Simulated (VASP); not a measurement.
Set up this calculation in VASP 6.6.1, as the native input.

| Quantity | Value |
| --- | --- |
| Task | single point |
| Functional | PBEsol |
| Potentials or basis | VASP PAW PBE potentials, release 64 (O, Ca_sv) |
| Cutoff | 520 eV |
| k mesh | 1 × 1 × 1, shifted |
| Occupations | fermi-dirac, width 0.05 eV |
| Spin | no spin polarisation |
| Dipole correction | no |
| Further INCAR settings | LREAL = Auto; ALGO = Normal; EDIFF = 1e-06; NBANDS = 294; ISYM = 0 |

The structure of CaO lies in POSCAR:

```
CaO
1.0
    9.5352000000      0.0000000000      0.0000000000
    0.0000000000      9.5352000000      0.0000000000
    0.0000000000      0.0000000000      9.5352000000
O Ca
32 32
Direct
    0.2500000000      0.0000000000      0.0000000000
    0.2500000000      0.0000000000      0.5000000000
    0.2500000000      0.5000000000      0.0000000000
    0.2500000000      0.5000000000      0.5000000000
    0.7500000000      0.0000000000      0.0000000000
    0.7500000000      0.0000000000      0.5000000000
    0.7500000000      0.5000000000      0.0000000000
    0.7500000000      0.5000000000      0.5000000000
    0.0000000000      0.2500000000      0.0000000000
    0.0000000000      0.2500000000      0.5000000000
    0.0000000000      0.7500000000      0.0000000000
    0.0000000000      0.7500000000      0.5000000000
    0.5000000000      0.2500000000      0.0000000000
    0.5000000000      0.2500000000      0.5000000000
    0.5000000000      0.7500000000      0.0000000000
    0.5000000000      0.7500000000      0.5000000000
    0.0000000000      0.0000000000      0.2500000000
    0.0000000000      0.0000000000      0.7500000000
    0.0000000000      0.5000000000      0.2500000000
    0.0000000000      0.5000000000      0.7500000000
    0.5000000000      0.0000000000      0.2500000000
    0.5000000000      0.0000000000      0.7500000000
    0.5000000000      0.5000000000      0.2500000000
    0.5000000000      0.5000000000      0.7500000000
    0.2500000000      0.2500000000      0.2500000000
    0.2500000000      0.2500000000      0.7500000000
    0.2500000000      0.7500000000      0.2500000000
    0.2500000000      0.7500000000      0.7500000000
    0.7500000000      0.2500000000      0.2500000000
    0.7500000000      0.2500000000      0.7500000000
    0.7500000000      0.7500000000      0.2500000000
    0.7500000000      0.7500000000      0.7500000000
    0.0000000000      0.0000000000      0.0000000000
    0.0000000000      0.0000000000      0.5000000000
    0.0000000000      0.5000000000      0.0000000000
    0.0000000000      0.5000000000      0.5000000000
    0.5000000000      0.0000000000      0.0000000000
    0.5000000000      0.0000000000      0.5000000000
    0.5000000000      0.5000000000      0.0000000000
    0.5000000000      0.5000000000      0.5000000000
    0.2500000000      0.2500000000      0.0000000000
    0.2500000000      0.2500000000      0.5000000000
    0.2500000000      0.7500000000      0.0000000000
    0.2500000000      0.7500000000      0.5000000000
    0.7500000000      0.2500000000      0.0000000000
    0.7500000000      0.2500000000      0.5000000000
    0.7500000000      0.7500000000      0.0000000000
    0.7500000000      0.7500000000      0.5000000000
    0.2500000000      0.0000000000      0.2500000000
    0.2500000000      0.0000000000      0.7500000000
    0.2500000000      0.5000000000      0.2500000000
    0.2500000000      0.5000000000      0.7500000000
    0.7500000000      0.0000000000      0.2500000000
    0.7500000000      0.0000000000      0.7500000000
    0.7500000000      0.5000000000      0.2500000000
    0.7500000000      0.5000000000      0.7500000000
    0.0000000000      0.2500000000      0.2500000000
    0.0000000000      0.2500000000      0.7500000000
    0.0000000000      0.7500000000      0.2500000000
    0.0000000000      0.7500000000      0.7500000000
    0.5000000000      0.2500000000      0.2500000000
    0.5000000000      0.2500000000      0.7500000000
    0.5000000000      0.7500000000      0.2500000000
    0.5000000000      0.7500000000      0.7500000000
```

One way to write it, as run:

INCAR

```
SYSTEM = CaO
PREC = Accurate
ENCUT = 520
EDIFF = 1E-6
ISMEAR = -1
SIGMA = 0.05
LREAL = Auto
LASPH = .TRUE.
NELM = 80
ALGO = Normal
ISIF = 2
LWAVE = .FALSE.
LCHARG = .FALSE.
GGA = PS
ISYM = 0
NBANDS = 294
```

KPOINTS

```
Automatic mesh
0
Gamma
  1 1 1
  0.25 0.25 0.25
```

Potentials or basis: VASP PAW PBE potentials, release 64 (O, Ca_sv).

Command:

```sh
$ cat potpaw_PBE.64/O/POTCAR potpaw_PBE.64/Ca_sv/POTCAR > POTCAR
$ mpirun -np 1 vasp_std > vasp.out
```

Results of the run:

```json
{
 "Pressure": "0.6 GPa",
 "Band gap on the k mesh": "4.27 eV"
}
```

Caveat: the PAW data sets were made with another functional, which shifts forces and pressure a little; a shifted mesh leaves out Γ, where band edges can lie.

Run time: 77 min on 1 thread of Oxide Virtual Turin-like Processor, on a shared host, peak memory 1.1 GiB.
